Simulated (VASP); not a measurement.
# Al7Ni8 (a cell with a defect) in VASP: single point with r2SCAN

Aim: the single point of Al7Ni8 (a cell with a defect) with r2SCAN.

Everything below comes from runs of VASP 6.6.1. Logs are shortened: lines on timing, memory, paths and dates and some standing lists are left out, and cuts for length are marked.

## Step 1: The cell of the first run

The cell holds a defect, 15 atoms: a = 5.784 Å, b = 5.784 Å, c = 5.784 Å, α = 90.00°, β = 90.00°, γ = 90.00°.

## Step 2: Single point, r2SCAN

POSCAR reads:

```
Al7Ni8
1.0
    5.7842961100      0.0000000000      0.0000000000
    0.0000000000      5.7842961100      0.0000000000
    0.0000000000      0.0000000000      5.7842961100
Ni Al
8 7
Direct
   -0.0269056300     -0.0288325200      0.0002446100
    0.0123217800      0.0105170100      0.5002338900
   -0.0270877800      0.5268742100      0.0002361000
    0.0121361900      0.4876515100      0.5002419900
    0.5282000500     -0.0284310900      0.0002411600
    0.4889900700      0.0108091700      0.5002377800
    0.5287274800      0.5268179900      0.0002353000
    0.4893898800      0.4875747200      0.5002416100
    0.2505073400      0.2494004900      1.0002329000
    0.2507377200      0.7488461000      0.2477543800
    0.2507371700      0.7488571200      0.7527212300
    0.7508863800      0.2490959600      0.2477460100
    0.7508889900      0.2490937200      0.7527295200
    0.7505801700      0.7493384900      0.2766495800
    0.7505825000      0.7493470900      0.7238271000
```

INCAR.step1 reads:

```
PREC     = Accurate       # precision mode
ENCUT    = 580            # plane-wave cutoff, eV
ISMEAR   = 1              # smearing method
SIGMA    = 0.1            # smearing width, eV
LREAL    = F              # projectors in reciprocal space
LASPH    = T              # aspherical terms in the spheres
NELM     = 120            # most SCF steps
NBANDS   = 64             # bands
GGA      = PE             # functional
ALGO     = Normal         # electronic algorithm
EDIFF    = 1E-5           # SCF threshold, eV
LWAVE    = T              # write WAVECAR
LCHARG   = F              # write CHGCAR
GGA_COMPAT= F
```

INCAR.step2 reads:

```
PREC     = Accurate       # precision mode
ENCUT    = 580            # plane-wave cutoff, eV
EDIFF    = 1E-6           # SCF threshold, eV
ISMEAR   = 1              # smearing method
SIGMA    = 0.1            # smearing width, eV
LREAL    = F              # projectors in reciprocal space
LASPH    = T              # aspherical terms in the spheres
NELM     = 120            # most SCF steps
ALGO     = Normal         # electronic algorithm
ISIF     = 2              # what is computed and relaxed
LWAVE    = F              # write WAVECAR
LCHARG   = F              # write CHGCAR
METAGGA  = R2SCAN         # meta-GGA
LMIXTAU  = T            
NBANDS   = 64             # bands
ISTART   = 1            
GGA_COMPAT= F
```

KPOINTS reads:

```
Automatic mesh
0
Gamma
  3 3 3
```

Potentials or basis: VASP PAW PBE potentials, release 64 (Ni, Al).

Command:

```sh
$ cat potpaw_PBE.64/Ni/POTCAR potpaw_PBE.64/Al/POTCAR > POTCAR
$ cp INCAR.step1 INCAR
$ mpirun -np 1 vasp_std > vasp.out
$ cp INCAR.step2 INCAR
$ mpirun -np 1 vasp_std > vasp.out
```

OUTCAR:

```text
PREC = Accurate
   ENCUT = 580
   EDIFF = 1E-6
   ISMEAR = 1
   LREAL = F
   LASPH = T
   NELM = 120
   ISIF = 2
   METAGGA = R2SCAN
   ISTART = 1

 ion  position               nearest neighbor table
   1  0.973  0.971  0.000-   9 2.27  14 2.42  15 2.42  10 2.51  11 2.51  12 2.51  13 2.51   3 2.57
                             5 2.57   2 2.91   2 2.91
   2  0.012  0.011  0.500-  15 2.50  14 2.50  12 2.51  13 2.51  11 2.52  10 2.52   6 2.76   4 2.76
                             1 2.91   1 2.91   4 3.02   6 3.03
   3  0.973  0.527  0.000-   9 2.27  14 2.42  15 2.42  13 2.51  12 2.51  10 2.51  11 2.51   7 2.57
                             1 2.57   4 2.91   4 2.91
   4  0.012  0.488  0.500-  14 2.50  15 2.50  10 2.51  11 2.51  13 2.51  12 2.51   2 2.76   8 2.76
                             3 2.91   3 2.91   8 3.02   2 3.02
   5  0.528  0.972  0.000-   9 2.27  14 2.42  15 2.42  11 2.51  10 2.51  12 2.51  13 2.51   7 2.57
                             1 2.57   6 2.91   6 2.91
   6  0.489  0.011  0.500-  15 2.50  14 2.50  12 2.52  13 2.52  11 2.52  10 2.52   2 2.76   8 2.76
                             5 2.91   5 2.91   8 3.03   2 3.03
   7  0.529  0.527  0.000-   9 2.27  14 2.42  15 2.42  13 2.51  12 2.51  10 2.51  11 2.51   3 2.57
                             5 2.57   8 2.91   8 2.91
   8  0.489  0.488  0.500-  14 2.50  15 2.50  10 2.51  11 2.51  13 2.51  12 2.51   6 2.76   4 2.76
                             7 2.91   7 2.91   4 3.02   6 3.03
   9  0.251  0.249  0.000-   3 2.27   5 2.27   7 2.27   1 2.27  10 3.22  11 3.22  13 3.23  12 3.23
                            13 3.23  12 3.23  11 3.23  10 3.23
  10  0.251  0.749  0.248-   3 2.51   1 2.51   7 2.51   5 2.51   4 2.51   8 2.51   2 2.52   6 2.52
                            11 2.86  14 2.90  14 2.90  11 2.92   9 3.22   9 3.23
  11  0.251  0.749  0.753-   3 2.51   1 2.51   7 2.51   5 2.51   4 2.51   8 2.51   2 2.52   6 2.52
                            10 2.86  15 2.90  15 2.90  10 2.92   9 3.22   9 3.23
  12  0.751  0.249  0.248-   3 2.51   7 2.51   5 2.51   1 2.51   4 2.51   8 2.51   2 2.51   6 2.52
                            13 2.86  14 2.90  14 2.90  13 2.92   9 3.23   9 3.23
  13  0.751  0.249  0.753-   3 2.51   7 2.51   5 2.51   1 2.51   4 2.51   8 2.51   2 2.51   6 2.52
                            12 2.86  15 2.90  15 2.90  12 2.92   9 3.23   9 3.23
  14  0.751  0.749  0.277-   1 2.42   7 2.42   5 2.42   3 2.42   2 2.50   8 2.50   6 2.50   4 2.50
                            15 2.59  12 2.90  10 2.90  10 2.90  12 2.90  15 3.20
  15  0.751  0.749  0.724-   1 2.42   7 2.42   5 2.42   3 2.42   2 2.50   8 2.50   6 2.50   4 2.50
                            14 2.59  13 2.90  11 2.90  11 2.90  13 2.90  14 3.20

  LATTYP: Found a simple cubic cell.
 ALAT       =     5.7842961100

  Lattice vectors:

 A1 = (   5.7842961100,   0.0000000000,   0.0000000000)
 A2 = (   0.0000000000,   5.7842961100,   0.0000000000)
 A3 = (   0.0000000000,   0.0000000000,   5.7842961100)

Analysis of symmetry for initial positions (statically):
=====================================================================
 Subroutine PRICEL returns:
 Original cell was already a primitive cell.

 Routine SETGRP: Setting up the symmetry group for a
 simple cubic supercell.

 Subroutine GETGRP returns: Found  1 space group operations
 (whereof  1 operations were pure point group operations)
 out of a pool of 48 trial point group operations.

The static configuration has the point symmetry C_1 .

Analysis of symmetry for dynamics (positions and initial velocities):
=====================================================================
 Subroutine PRICEL returns:
 Original cell was already a primitive cell.

 Routine SETGRP: Setting up the symmetry group for a
 simple cubic supercell.

 Subroutine GETGRP returns: Found  1 space group operations
 (whereof  1 operations were pure point group operations)
 out of a pool of 48 trial point group operations.

The dynamic configuration has the point symmetry C_1 .

 Subroutine INISYM returns: Found  1 space group operations
 (whereof  1 operations are pure point group operations),
 and found     1 'primitive' translations

----------------------------------------------------------------------------------------

                                     Primitive cell

  volume of cell :     193.5315

  direct lattice vectors                    reciprocal lattice vectors
     5.784296110  0.000000000  0.000000000     0.172881882  0.000000000  0.000000000
     0.000000000  5.784296110  0.000000000     0.000000000  0.172881882  0.000000000
     0.000000000  0.000000000  5.784296110     0.000000000  0.000000000  0.172881882

  length of vectors
     5.784296110  5.784296110  5.784296110     0.172881882  0.172881882  0.172881882

  position of ions in fractional coordinates (direct lattice)
     0.973094370  0.971167480  0.000244610
     0.012321780  0.010517010  0.500233890
     0.972912220  0.526874210  0.000236100
[... 51 lines left out ...]

 Subroutine IBZKPT returns following result:
 ===========================================

 Found     14 irreducible k-points:

 Following reciprocal coordinates:
            Coordinates               Weight
  0.000000  0.000000  0.000000      1.000000
  0.333333  0.000000  0.000000      2.000000
  0.000000  0.333333  0.000000      2.000000
  0.000000  0.000000  0.333333      2.000000
  0.333333  0.333333  0.000000      2.000000
  0.000000  0.333333  0.333333      2.000000
  0.333333  0.000000  0.333333      2.000000
 -0.333333  0.333333  0.000000      2.000000
 -0.333333  0.000000  0.333333      2.000000
  0.000000 -0.333333  0.333333      2.000000
  0.333333  0.333333  0.333333      2.000000
 -0.333333  0.333333  0.333333      2.000000
 -0.333333 -0.333333  0.333333      2.000000
  0.333333 -0.333333  0.333333      2.000000
   k-points           NKPTS =     14   k-points in BZ     NKDIM =     14   number of bands    NBANDS=     64
   number of dos      NEDOS =    301   number of ions     NIONS =     15
   total plane-waves  NPLWV = 110592
   dimension x,y,z NGX =    48 NGY =   48 NGZ =   48
   dimension x,y,z NGXF=    96 NGYF=   96 NGZF=   96
   ions per type =               8   7
   NGX,Y,Z   is equivalent  to a cutoff of  13.80, 13.80, 13.80 a.u.
   NGXF,Y,Z  is equivalent  to a cutoff of  27.59, 27.59, 27.59 a.u.
 SYSTEM =  unknown system
   PREC   = accura    normal or accurate (medium, high low for compatibility)
   ISTART =      1    job   : 0-new  1-cont  2-samecut
   ICHARG =      0    charge: 1-file 2-atom 10-const
   ISPIN  =      1    spin polarized calculation?
   LNONCOLLINEAR =      F non collinear calculations
   LSORBIT =      F    spin-orbit coupling
   LASPH  =      T    aspherical Exc in radial PAW
   ENCUT  =  580.0 eV  42.63 Ry    6.53 a.u.  11.36 11.36 11.36*2*pi/ulx,y,z
   NELM   =    120;   NELMIN=  2; NELMDL=  0     # of ELM steps
   EDIFF  = 0.1E-05   stopping-criterion for ELM
   LREAL  =      F    real-space projection
   EDIFFG = 0.1E-04   stopping-criterion for IOM
   NSW    =      0    number of steps for IOM
   IBRION =     -1    ionic relax: 0-MD 1-quasi-New 2-CG
   NFREE  =      0    steps in history (QN), initial steepest desc. (CG)
   ISIF   =      2    stress and relaxation
   ISYM   =      2    0-nonsym 1-usesym 2-fastsym
   POTIM  = 0.5000    time-step for ionic-motion
   TEBEG  =    0.0;   TEEND  =   0.0 temperature during run
   PSTRESS=    0.0 pullay stress
   NELECT =     101.0000    total number of electrons
   NUPDOWN=      -1.0000    fix difference up-down
   EMIN   =  10.00;   EMAX   =-10.00  energy-range for DOS
   EFERMI =   0.00;   METHOD = LEGACY
   ISMEAR =     1;   SIGMA  =   0.10  broadening in eV -4-tet -1-fermi 0-gaus
   EFERMI_NEDOS =   21; number of points for ismear=-14 and -15
   IALGO  =     38    algorithm
   IMIX   =      4    mixing-type and parameters
     AMIX     =   0.40;   BMIX     =  1.00
     AMIX_MAG =   1.60;   BMIX_MAG =  1.00
  volume/ion in A,a.u.               =      12.90        87.07
  Fermi-wavevector in a.u.,A,eV,Ry     =   1.318049  2.490751 23.636751  1.737252
  Thomas-Fermi vector in A             =   2.448046
   LORBIT       =      0    0 simple, 1 ext, 2 COOP (PROOUT), +10 PAW based schemes
   METAGGA = R2SCAN    functional components
   LHFCALC =     F    Hartree Fock is set to
   AEXX    =    0.0000 exact exchange contribution
   IVDW    =     0    specifies the selected vdW correction
   LEPSILON=     F    determine dielectric tensor
   LRPA    =     F    only Hartree local field effects (RPA)
 non-spin polarized calculation
 Methfessel and Paxton  Order N= 1 SIGMA  =   0.10
  energy-cutoff  :      580.00
  volume of cell :      193.53
 maximum number of plane-waves:      6187
 NGX is ok and might be reduce to    48

 number of electron     101.0000044 magnetization

 Free energy of the ion-electron system (eV)
  ---------------------------------------------------
  ext. energy  EPLUGINS =         0.00000000
  ---------------------------------------------------
  free energy    TOTEN  =      -149.11880990 eV

  energy without entropy =     -149.11430347  energy(sigma->0) =     -149.11730776

 E-fermi :   8.8263     XC(G=0): -12.5470

 val. band max:        8.7699651416   @ k =   0.3333   0.3333   0.0000
 cond. band min:       8.8652367309   @ k =   0.3333   0.0000   0.3333
 fundamental gap:      0.0952715893
 Fermi energy:         8.8263150557

 k-point     1 :       0.0000    0.0000    0.0000
  band No.  band energies     occupation
      1      -2.4126      2.00000
      2       1.5642      2.00000
      3       1.7225      2.00000
      4       2.0614      2.00000
      5       2.1439      2.00000
      6       2.1439      2.00000
[... 899 lines left out ...]
     61      12.7581      0.00000
     62      13.2430      0.00000
 [bands above 62 left out]

------------------------ aborting loop because EDIFF is reached ----------------------------------------

  FORCE on cell =-STRESS in cart. coord.  units (eV):
  Direction    XX          YY          ZZ          XY          YZ          ZX
  --------------------------------------------------------------------------------------
  -------------------------------------------------------------------------------------
  Total       -4.3188558     -4.3160201    -10.0686162     -0.0009759     -0.0001962     -0.0000141
  in kB      -35.7542555    -35.7307793    -83.3544552     -0.0080788     -0.0016246     -0.0001164
  external PRESSURE =     -51.6131633 kB  Pullay stress =       0.0000000 kB

 VOLUME and BASIS-vectors are now :
 -----------------------------------------------------------------------------
  energy-cutoff  :      580.00
  volume of cell :      193.53
      direct lattice vectors                 reciprocal lattice vectors
     5.784296110  0.000000000  0.000000000     0.172881882  0.000000000  0.000000000
     0.000000000  5.784296110  0.000000000     0.000000000  0.172881882  0.000000000
     0.000000000  0.000000000  5.784296110     0.000000000  0.000000000  0.172881882

 POSITION                                       TOTAL-FORCE (eV/Angst)
 -----------------------------------------------------------------------------------
      5.62867      5.61752      0.00141         0.018190      0.026901      0.000046
      0.07127      0.06083      2.89350        -0.118947     -0.119043      0.000199
      5.62761      3.04760      0.00137         0.010350     -0.009120      0.000083
      0.07020      2.82072      2.89355        -0.119872      0.120104      0.000107
      3.05527      5.61984      0.00139        -0.013974      0.015866      0.000080
      2.82846      0.06252      2.89352         0.120499     -0.120513      0.000141
      3.05832      3.04727      0.00136        -0.027207     -0.019196      0.000095
      2.83078      2.82028      2.89355         0.118985      0.119050      0.000165
      1.44901      1.44261      0.00135         0.007931     -0.007908     -0.000236
      1.45034      4.33155      1.43308         0.001628      0.003398      0.008301
      1.45034      4.33161      4.35396         0.001602      0.003268     -0.008443
      4.34335      1.44084      1.43304        -0.002006     -0.002337      0.008256
      4.34336      1.44083      4.35401        -0.002053     -0.002361     -0.008400
      4.34158      4.33440      1.60022         0.002456     -0.003995     -0.075553
      4.34159      4.33445      4.18683         0.002417     -0.004117      0.075158
 -----------------------------------------------------------------------------------
    total drift:                                0.000568     -0.000579      0.001953

  FREE ENERGIE OF THE ION-ELECTRON SYSTEM (eV)
  ---------------------------------------------------
  free  energy   TOTEN  =      -149.1188099011 eV

  energy  without entropy=     -149.1143034698  energy(sigma->0) =     -149.11730776
```

Wall time 36 min (1 thread of Oxide Virtual Turin-like, shared host); peak memory 0.4 GiB.

Results:

```yaml
Free_energy: -149.1188 eV
Pressure: -5.2 GPa
Largest_force: 0.170 eV/Å
Band_gap_on_the_k_mesh: zero (an odd number of electrons rules out a gap without spin polarisation)
```

Forces on the atoms (eV/Å):
```
Ni   0.018  0.027  0.000
Ni  -0.119 -0.119  0.000
Ni   0.010 -0.009  0.000
Ni  -0.120  0.120  0.000
Ni  -0.014  0.016  0.000
Ni   0.120 -0.121  0.000
Ni  -0.027 -0.019  0.000
Ni   0.119  0.119  0.000
Al   0.008 -0.008  0.000
Al   0.002  0.003  0.008
Al   0.002  0.003 -0.008
Al  -0.002 -0.002  0.008
Al  -0.002 -0.002 -0.008
Al   0.002 -0.004 -0.076
Al   0.002 -0.004  0.075
```

Levels at points of the mesh, in eV from the Fermi level:
```tsv
k point	band 49	band 50	band 51	band 52	band 53	band 54
(0.00, 0.00, 0.00)	-1.01	-0.86	-0.65	-0.65	-0.45	1.43
```

Caveat: the k points lie up to 0.36 Å⁻¹ apart, too coarse for converged energies and pressures of a metal; the PAW data sets were made with another functional, which shifts forces and pressure a little.

The gap in the log of VASP goes by the Fermi energy; the results here count the filled bands.